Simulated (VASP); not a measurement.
Input of a VASP 6.6.1 run:

The input INCAR:

```
ALGO     = Normal         # electronic algorithm
EDIFF    = 1E-6           # SCF threshold, eV
ENCUT    = 520            # plane-wave cutoff, eV
GGA      = PE             # functional
ISIF     = 2              # what is computed and relaxed
ISMEAR   = 0              # smearing method
LASPH    = T              # aspherical terms in the spheres
LCHARG   = F              # write CHGCAR
LREAL    = F              # projectors in reciprocal space
LWAVE    = F              # write WAVECAR
NBANDS   = 14             # bands
NELM     = 100            # most SCF steps
PREC     = Accurate       # precision mode
SIGMA    = 0.1            # smearing width, eV
```

The input KPOINTS:

```
k-points
0
Gamma
  4 4 4
```

File POSCAR:

```
BaP
1.0
    3.9375894215      0.0000000000      0.0000000000
    0.0000000000      3.9375894215      0.0000000000
    0.0000000000      0.0000000000      3.9375894215
Ba P
1 1
Direct
    0.5000000000      0.5000000000      0.5000000000
    0.0000000000      0.0000000000      0.0000000000
```

Potentials or basis: VASP PAW PBE potentials, release 64 (Ba_sv, P).

Command:

```bash
$ cat potpaw_PBE.64/Ba_sv/POTCAR potpaw_PBE.64/P/POTCAR > POTCAR
$ mpirun -np 1 vasp_std > vasp.out
```

(1) Estimate the band gap on the k mesh.

(2) Predict the pressure.

Answers

(1) zero (an odd number of electrons rules out a gap without spin polarisation).

(2) 0.3 GPa.

Caveat: the k points lie up to 0.40 Å⁻¹ apart, too coarse for converged energies and pressures of a metal; spin-orbit coupling is left out, which moves the levels of the heavy elements; an odd number of electrons without spin polarisation forces a metal; a magnetic or distorted state may lie lower.

Timing: the PBE single point behind this (2 atoms in its input) took 5.9 s of wall time on one MPI rank of Intel Xeon 8481C. The host was shared, so the time is rough.
